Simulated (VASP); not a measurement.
A run of VASP 6.6.1 is set up as follows.

Contents of POSCAR:

```
Al3Cu
1.0
    2.7556511709      0.0068593713      0.0121407218
    0.0068593713      2.8282971855      0.0047033599
    0.0328311123      0.0127188925      7.5882174053
Al Cu
3 1
Direct
   -0.0228853893     -0.0222252180      0.4968470408
    0.4830251217      0.4898903899      0.2382610015
    0.4760903076      0.5384974517      0.7670720734
    0.0095014776      0.0128975920      0.0065834851
```

The input INCAR.step1:

```
SYSTEM = Al3Cu
ALGO = Normal
EDIFF = 1E-4
ENCUT = 520
GGA = PE
ISMEAR = 0
LASPH = .TRUE.
LCHARG = .FALSE.
LREAL = .FALSE.
LWAVE = .TRUE.
NBANDS = 18
NELM = 60
PREC = Accurate
SIGMA = 0.1
```

File INCAR.step2:

```
SYSTEM = Al3Cu
ALGO = Normal
EDIFF = 1E-6
ENCUT = 520
ISIF = 2
ISMEAR = 0
ISTART = 1
LASPH = .TRUE.
LCHARG = .FALSE.
LMIXTAU = .TRUE.
LREAL = .FALSE.
LWAVE = .FALSE.
METAGGA = R2SCAN
NBANDS = 18
NELM = 60
PREC = Accurate
SIGMA = 0.1
```

KPOINTS

```
k-points
0
G
  10 10 4
  0 0 0
```

Potentials or basis: VASP PAW PBE potentials, release 64 (Al, Cu).

Command:

```sh
$ cat potpaw_PBE.64/Al/POTCAR potpaw_PBE.64/Cu/POTCAR > POTCAR
$ cp INCAR.step1 INCAR
$ mpirun -np 1 vasp_std > vasp.out
$ cp INCAR.step2 INCAR
$ mpirun -np 1 vasp_std > vasp.out
```

Q: What does it give for the band gap on the k mesh?

A: Zero (bands 10 and 11 overlap by 6.28 eV).

Q: What does it give for the pressure?

A: -1.4 GPa.

Q: What does it give for the largest force?

A: 0.729 eV/Å.

Forces on the atoms (eV/Å):
```
Al  -0.024  0.189  0.242
Al   0.083  0.056 -0.722
Al   0.124 -0.280  0.621
Cu  -0.183  0.035 -0.141
```

Caveat: the cell differs from its parent crystal (atoms moved at random and the cell strained at random); the PAW data sets were made with another functional, which shifts forces and pressure a little.

The r2SCAN single point behind this (4 atoms in its input) took 8.1 min of wall time on one MPI rank of Intel Xeon Platinum 8375C (Ice Lake). The host was shared, so the time is rough.
